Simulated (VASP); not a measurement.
# Al5TeO4 (P-3m1) in VASP: notebook, part 2 of 2

VASP 6.6.1.

### 4 Relaxation of cell and atoms, PBE

File INCAR:

```
PREC = Accurate
ENCUT = 600
EDIFF = 1E-6
ISMEAR = 0
SIGMA = 0.1
LREAL = False
LASPH = True
NELM = 100
ALGO = Normal
ISIF = 3
LWAVE = False
LCHARG = False
GGA = PE
IBRION = 2
NSW = 90
EDIFFG = -0.04
```

File KPOINTS:

```
Automatic mesh
0
Gamma
  6 6 2
```

File POSCAR:

```
Al5TeO4
1.0
    3.2618138700      0.0000000000      0.0000000000
   -1.6309069400      2.8248136800      0.0000000000
    0.0000000000      0.0000000000     13.2378029500
Al Te O
5 1 4
Direct
    0.0000000000      0.0000000000      0.0000000000
    0.0000000000      0.0000000000      0.1586972000
    0.6666666700      0.3333333300      0.3173944000
    0.3333333300      0.6666666700      0.6826056000
    0.0000000000      0.0000000000      0.8413028000
    0.0000000000      0.0000000000      0.5000000000
    0.3333333300      0.6666666700      0.9206514000
    0.6666666700      0.3333333300      0.0793486000
    0.3333333300      0.6666666700      0.2380458000
    0.6666666700      0.3333333300      0.7619542000
```

Command:

```
$ cat potpaw_PBE.64/Al/POTCAR potpaw_PBE.64/Te/POTCAR potpaw_PBE.64/O/POTCAR > POTCAR
$ mpirun -np 1 vasp_std > vasp.out
```

Wall time 31 min (1 thread of Intel Xeon Platinum 8488C (Sapphire Rapids), shared host); peak memory 0.33 GiB.

The run converged. Its results:

| Item | Value |
| --- | --- |
| Free energy | -56.2150 eV |
| Relaxed volume | 13.64 Å³/atom |
| Relaxed cell | a = 3.050 Å, b = 3.050 Å, c = 16.930 Å, α = 90.00°, β = 90.00°, γ = 120.00° |
| Space group after relaxing (to 0.1 Å) | P-3m1 (No. 164) |
| Pressure after relaxing | -0.1 GPa |
| Largest force after relaxing | 0.037 eV/Å |
| Band gap on the k mesh | zero (an odd number of electrons rules out a gap without spin polarisation) |

Forces in eV/Å, atoms in the order of the input:
```
Al   0.000  0.000  0.000
Al   0.000  0.000 -0.037
Al   0.000  0.000  0.026
Al   0.000  0.000 -0.026
Al   0.000  0.000  0.037
Te   0.000  0.000  0.000
O    0.000  0.000 -0.030
O    0.000  0.000  0.030
O    0.000  0.000 -0.006
O    0.000  0.000  0.006
```

Final structure:
```xyz
10
Lattice="3.0500 0.0000 0.0000 -1.5250 2.6414 0.0000 0.0000 0.0000 16.9297" Properties=species:S:1:pos:R:3 pbc="T T T"
Al    3.0500    0.0000    0.0000
Al    0.0000    0.0000    3.0733
Al    1.5250    0.8805    5.8079
Al    0.0000    1.7609   11.1218
Al    0.0000    0.0000   13.8564
Te    3.0500    0.0000    8.4648
O     0.0000    1.7609   15.9548
O     1.5250    0.8805    0.9749
O     0.0000    1.7609    3.0529
O     1.5250    0.8805   13.8767
```

Levels at points of the mesh, in eV from the Fermi level:
| k point | band 20 | band 21 | band 22 | band 23 | band 24 | band 25 |
| --- | --- | --- | --- | --- | --- | --- |
| (0.00, 0.00, 0.00) | -2.87 | -1.67 | 0.21 | 1.29 | 3.39 | 3.45 |
| (0.50, 0.00, 0.00) | -2.85 | -2.26 | -1.95 | -0.77 | 0.64 | 0.82 |
| (0.00, 0.00, 0.50) | -3.09 | -1.05 | -0.44 | 2.15 | 2.26 | 4.15 |
| (0.50, 0.00, 0.50) | -2.88 | -2.27 | -1.96 | -0.75 | 0.64 | 0.85 |

Caveat: the k points lie up to 0.40 Å⁻¹ apart in the final cell, too coarse for converged energies and pressures of a metal; a cell axis changed by over 15 % at a fixed basis, so the end point is rough; spin-orbit coupling is left out, which moves the levels of the heavy elements; an odd number of electrons without spin polarisation forces a metal; a magnetic or distorted state may lie lower.

### 5 Single point, PBE

This run uses another cell than the first one, of 14.06 Å³/atom.

File INCAR:

```
SYSTEM = Al5TeO4
ALGO     = Normal         ! electronic algorithm
EDIFF    = 1E-6           ! SCF threshold, eV
ENCUT    = 520            ! plane-wave cutoff, eV
GGA      = PE             ! functional
ISIF     = 2              ! what is computed and relaxed
ISMEAR   = 0              ! smearing method
LASPH    = .TRUE.         ! aspherical terms in the spheres
LCHARG   = .TRUE.         ! write CHGCAR
LELF     = .TRUE.         ! ELF
LREAL    = .FALSE.        ! projectors in reciprocal space
LVHAR    = .TRUE.       
LWAVE    = .FALSE.        ! write WAVECAR
NBANDS   = 34             ! bands
NELM     = 80             ! most SCF steps
PREC     = Accurate       ! precision mode
SIGMA    = 0.1            ! smearing width, eV
```

File KPOINTS:

```
k-points
0
G
  12 12 4
  0 0 0
```

File POSCAR:

```
Al5TeO4
1.0
    3.0478462933      0.0000000000      0.0000000000
   -1.5239231466      2.6395123168      0.0000000000
    0.0000000000      0.0000000000     17.4729593456
Al Te O
5 1 4
Direct
    0.0000000000      0.0000000000      0.0000000000
    0.0000000000      0.0000000000      0.1762757124
    0.6666666667      0.3333333333      0.3418297057
    0.3333333333      0.6666666667      0.6581702943
    0.0000000000      0.0000000000      0.8237242876
    0.0000000000      0.0000000000      0.5000000000
    0.3333333333      0.6666666667      0.9438461400
    0.6666666667      0.3333333333      0.0561538600
    0.3333333333      0.6666666667      0.1770546020
    0.6666666667      0.3333333333      0.8229453980
```

Command:

```
$ cat potpaw_PBE.64/Al/POTCAR potpaw_PBE.64/Te/POTCAR potpaw_PBE.64/O/POTCAR > POTCAR
$ mpirun -np 1 vasp_std > vasp.out
```

Wall time 5 min (1 thread of Intel Xeon Platinum 8488C (Sapphire Rapids), shared host); peak memory 0.44 GiB.

Results (log left out):

```yaml
Free_energy: -56.3505 eV
Pressure: -0.1 GPa
Largest_force: 0.010 eV/Å
Band_gap_on_the_k_mesh: zero (an odd number of electrons rules out a gap without spin polarisation)
```

Forces in eV/Å, atoms in the order of the input:
```
Al   0.000  0.000  0.000
Al   0.000  0.000  0.010
Al   0.000  0.000 -0.003
Al   0.000  0.000  0.003
Al   0.000  0.000 -0.010
Te   0.000  0.000  0.000
O    0.000  0.000  0.004
O    0.000  0.000 -0.004
O    0.000  0.000 -0.009
O    0.000  0.000  0.009
```

Levels at points of the mesh, in eV from the Fermi level:
| k point | band 20 | band 21 | band 22 | band 23 | band 24 | band 25 |
| --- | --- | --- | --- | --- | --- | --- |
| (0.00, 0.00, 0.00) | -3.20 | -1.84 | -0.11 | 0.88 | 2.93 | 3.05 |
| (0.50, 0.00, 0.00) | -2.75 | -2.24 | -2.00 | -0.71 | 0.93 | 0.96 |
| (0.00, 0.00, 0.50) | -3.32 | -1.26 | -0.78 | 1.68 | 1.89 | 3.84 |
| (0.50, 0.00, 0.50) | -2.76 | -2.24 | -2.01 | -0.68 | 0.95 | 0.96 |

Caveat: spin-orbit coupling is left out, which moves the levels of the heavy elements; an odd number of electrons without spin polarisation forces a metal; a magnetic or distorted state may lie lower.

### 6 Summary

```csv
task,cell,k mesh,cutoff (eV),gap on the mesh (eV),pressure (GPa),largest force (eV/Å)
single point,"a = 3.262, b = 3.262, c = 13.238 Å, angles 90.0, 90.0, 120.0°, 10 atoms, atomic positions A",6 × 6 × 2,520,none,21.0,5.18
single point,"a = 3.048, b = 3.048, c = 17.238 Å, angles 90.0, 90.0, 120.0°, 10 atoms, atomic positions B",6 × 6 × 2,520,none,-0.1,0.01
relaxation of cell and atoms,"relaxed from a = 3.262, b = 3.262, c = 13.238 Å, angles 90.0, 90.0, 120.0°, 10 atoms, atomic positions A",6 × 6 × 2,600,none,-0.1,0.04
single point,"a = 3.048, b = 3.048, c = 17.473 Å, angles 90.0, 90.0, 120.0°, 10 atoms, atomic positions C",12 × 12 × 4,520,none,-0.1,0.01
```

Alike in all rows: level PBE; potentials or basis VASP PAW PBE potentials, release 64 (Al, Te, O); no spin polarisation; smearing gaussian 0.1 eV.

Caveats: some runs use coarse meshes; spin-orbit coupling is left out, which moves the levels of the heavy elements; an odd number of electrons without spin polarisation forces a metal; a magnetic or distorted state may lie lower; a cell axis changed by over 15 % at a fixed basis, so the end point is rough (at least some runs).

Absolute energies hang on the potentials; compare differences alone.
